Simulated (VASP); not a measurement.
Write the native input for VASP 6.6.1 that does the following.

```yaml
Task: single point
Functional: LDA
Potentials_or_basis: VASP PAW LDA potentials, release 64 (K_sv, Rb_sv, F)
Cutoff: 600 eV
k_mesh: 4 × 4 × 4
Occupations: gaussian, width 0.01 eV
Spin: no spin polarisation
Dipole_correction: no
Further_INCAR_settings: ALGO = Normal; EDIFF = 1e-06; NBANDS = 24
```

The structure of KRbF2 lies in POSCAR:

```
KRbF2
1.0
    1.9328292168      1.1159194687      6.3452294379
   -1.9328292168      1.1159194687      6.3452294379
    0.0000000000     -2.2318389373      6.3452294379
K Rb F
1 1 2
Direct
    1.0000000000      0.0000000000      0.0000000000
    0.5000000000      0.5000000000      0.5000000000
    0.2548798248      0.2548798248      0.2548798248
    0.7451201752      0.7451201752      0.7451201752
```

One way to write it, as run:

INCAR

```
SYSTEM = KRbF2
PREC     = Accurate       ! precision mode
ENCUT    = 600            ! plane-wave cutoff, eV
EDIFF    = 1E-6           ! SCF threshold, eV
ISMEAR   = 0              ! smearing method
SIGMA    = 0.01           ! smearing width, eV
LREAL    = .FALSE.        ! projectors in reciprocal space
LASPH    = .TRUE.         ! aspherical terms in the spheres
NELM     = 120            ! most SCF steps
ALGO     = Normal         ! electronic algorithm
ISIF     = 2              ! what is computed and relaxed
LWAVE    = .FALSE.        ! write WAVECAR
LCHARG   = .FALSE.        ! write CHGCAR
GGA      = CA             ! functional
NBANDS   = 24             ! bands
GGA_COMPAT= .FALSE.
```

KPOINTS

```
regular mesh
0
G
  4 4 4
  0 0 0
```

Potentials or basis: VASP PAW LDA potentials, release 64 (K_sv, Rb_sv, F).

The run is started by

```bash
$ cat potpaw_LDA.64/K_sv/POTCAR potpaw_LDA.64/Rb_sv/POTCAR potpaw_LDA.64/F/POTCAR > POTCAR
$ mpirun -np 1 vasp_std > vasp.out
```

It gave:

| Property | Result |
| --- | --- |
| Pressure | -2.9 GPa |
| Largest force | 0.045 eV/Å |
| Band gap on the k mesh | 5.61 eV |

Caveat: the k points lie up to 0.48 Å⁻¹ apart.

Wall time 71 s on 1 thread of Intel(R) Xeon(R) Processor (Emerald Rapids) (shared host), peak memory 0.32 GiB.
